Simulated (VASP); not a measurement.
**ZrO2: single point with r2SCAN**

The system is ZrO2.

```
CELL_PARAMETERS angstrom
3.63704 0.00000 0.00000
0.00000 3.63704 0.00000
0.00000 0.00000 5.27943
ATOMIC_POSITIONS crystal
Zr 0.00000 0.00000 0.00000
Zr 0.50000 0.50000 0.50000
O 0.00000 0.50000 0.30890
O 0.00000 0.50000 0.80890
O 0.50000 0.00000 0.69110
O 0.50000 0.00000 0.19110
```

This cell differs from its parent crystal: strain +1.0%.

```json
{
  "Program": "VASP 6.6.1",
  "Task": "single point",
  "Functional": "r2SCAN",
  "Potentials or basis": "VASP PAW PBE potentials, release 64 (Zr_sv, O)",
  "Cutoff": "660 eV",
  "k mesh": "8 × 8 × 6",
  "Occupations": "gaussian, width 0.01 eV",
  "Spin": "no spin polarisation",
  "Dipole correction": "no",
  "Further INCAR settings": "ALGO = Normal; EDIFF = 1e-06; NBANDS = 33"
}
```

```json
{
  "Pressure": "-5.3 GPa",
  "Largest force": "0.025 eV/Å",
  "Band gap on the k mesh": "4.48 eV (least direct gap 4.64 eV)"
}
```

Forces in eV/Å, atoms in the order of the input:
```
Zr   0.000  0.000  0.000
Zr   0.000  0.000  0.000
O    0.000  0.000 -0.025
O    0.000  0.000 -0.025
O    0.000  0.000  0.025
O    0.000  0.000  0.025
```

Stress tensor (GPa, compression positive):
```
-6.08  0.00  0.00
 0.00 -6.08  0.00
 0.00  0.00 -3.84
```

Levels at points of the mesh, in eV from the valence-band top:
| k point | band 22 | band 23 | band 24 | band 25 | band 26 | band 27 |
| --- | --- | --- | --- | --- | --- | --- |
| (0.00, 0.00, 0.00) | -0.17 | -0.16 | -0.16 | 4.48 | 5.01 | 5.61 |
| (0.50, 0.00, 0.00) | -1.44 | -0.13 | -0.13 | 4.84 | 4.84 | 5.80 |
| (0.50, 0.50, 0.00) | -0.72 | -0.63 | -0.63 | 5.46 | 5.46 | 6.02 |
| (0.00, 0.00, 0.50) | -0.68 | -0.08 | -0.08 | 5.00 | 5.00 | 5.69 |
| (0.50, 0.00, 0.50) | -1.36 | -0.84 | -0.84 | 4.94 | 4.94 | 5.34 |
| (0.50, 0.50, 0.50) | -1.62 | -0.20 | -0.20 | 5.48 | 5.48 | 6.21 |

Run time: 12 min on 1 thread of Oxide Virtual Turin-like Processor, with other jobs on the host, peak memory 0.28 GiB.

Caveat: the cell differs from its parent crystal (strain +1.0%); the cell stands under tension; the PAW data sets were made with another functional, which shifts forces and pressure a little. A k mesh can miss the band edges.
